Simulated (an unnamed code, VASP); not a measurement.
Be3Cd2S: VASP beside the unnamed code

Contents of INCAR:

```
PREC = Accurate ; ENCUT = 600
EDIFF = 1E-6 ; ISMEAR = 0
SIGMA = 0.1 ; LREAL = F
LASPH = T ; NELM = 60
ALGO = Normal ; ISIF = 3
LWAVE = F ; LCHARG = F
GGA = PE ; IBRION = 2
NSW = 100 ; EDIFFG = -0.01
```

Contents of KPOINTS:

```
Automatic mesh
0
Gamma
  12 12 4
```

Contents of POSCAR:

```
Be3Cd2S
1.0
    3.6634535845      0.0000000000      0.0000000000
   -1.8317267922      3.1726438698      0.0000000000
    0.0000000000      0.0000000000      8.9781454854
Be Cd S
3 2 1
Direct
    0.6666666667      0.3333333333      0.5000000000
    0.0000000000      0.0000000000      0.0000000000
    0.0000000000      0.0000000000      0.5000000000
    0.3333333333      0.6666666667      0.3303215742
    0.3333333333      0.6666666667      0.6696784258
    0.6666666667      0.3333333333      0.0000000000
```

Input for the unnamed code:

```yaml
crystal:
  lattice:
    - [3.6634535845, 0.0, 0.0]
    - [-1.8317267922, 3.1726438698, 0.0]
    - [0.0, 0.0, 8.9781454854]
  atoms:
    - { symbol: Be, position: [0.6666666667, 0.3333333333, 0.5] }
    - { symbol: Be, position: [0.0, 0.0, 0.0] }
    - { symbol: Be, position: [0.0, 0.0, 0.5] }
    - { symbol: Cd, position: [0.3333333333, 0.6666666667, 0.3303215742] }
    - { symbol: Cd, position: [0.3333333333, 0.6666666667, 0.6696784258] }
    - { symbol: S, position: [0.6666666667, 0.3333333333, 0.0] }
basis:
  ecutwfc: 420
kpoints:
  mp_grid: { grid: [12, 12, 4] }
hamiltonian:
  xc: pbe
scf:
  occupations: { method: gaussian, width: 0.1 }
output:
  forces: true
  stress: true
  eigenvalues: true
  write_density: true
  write_potential: true
  elf: true
  volumetric_format: npy
relax:
  adjacent_minimum: "off"
  f_tol: 0.01
  max_steps: 80
  cell: { stress_tol: 0.05 }
```

Change from the starting cell: species swapped into the Sr2Al3Ge type (P-6m2, No. 187).

Alike in both runs: task relaxation of cell and atoms; functional PBE; k mesh 12 × 12 × 4; occupations gaussian, width 0.1 eV; no spin polarisation.

```csv
,VASP,unnamed code
version,VASP 6.6.1,unnamed code
potentials or method,"VASP PAW PBE potentials, release 64 (Be, Cd, S), cutoff 600 eV","scalar-relativistic, plane waves, PAW"
valence electrons in the cell,36,52
```

```tsv
	VASP	unnamed code	unnamed code less VASP
gap on the k mesh at the Fermi level, each at its own relaxed structure (eV)	none	none	-
relaxed volume (Å³/atom)	20.45	21.02	+0.579
relaxed length of the cell vector where the two differ most in proportion (Å)	10.874	11.192	+0.3181
```

A gap of «none» marks a metal or a gap that the smearing closes. VASP's potentials hold 36 valence electrons a cell and the unnamed code's 52, so a difference there can come from the potentials and not from the codes.

Noted on VASP's run: the volume moved by over 15 %.

Cost of the runs:

|  | VASP | unnamed code |
| --- | --- | --- |
| wall time | not given | 284 s |
| run on | 1 core | 1 thread |
| processor | Intel Xeon 8259CL | Arm Neoverse V2 |
| launch command | `mpirun -np 1 vasp_std > vasp.out` | `dft run input.yaml --threads 1 --pin off --max-ram 2560MiB --backend cpu --events-out ev --progress --plain --runs-dir out` |

Each run was timed once on a host shared with other jobs, which can slow it. The unnamed code's time covers its whole relaxation, of 14 steps. The unnamed code was a development build.
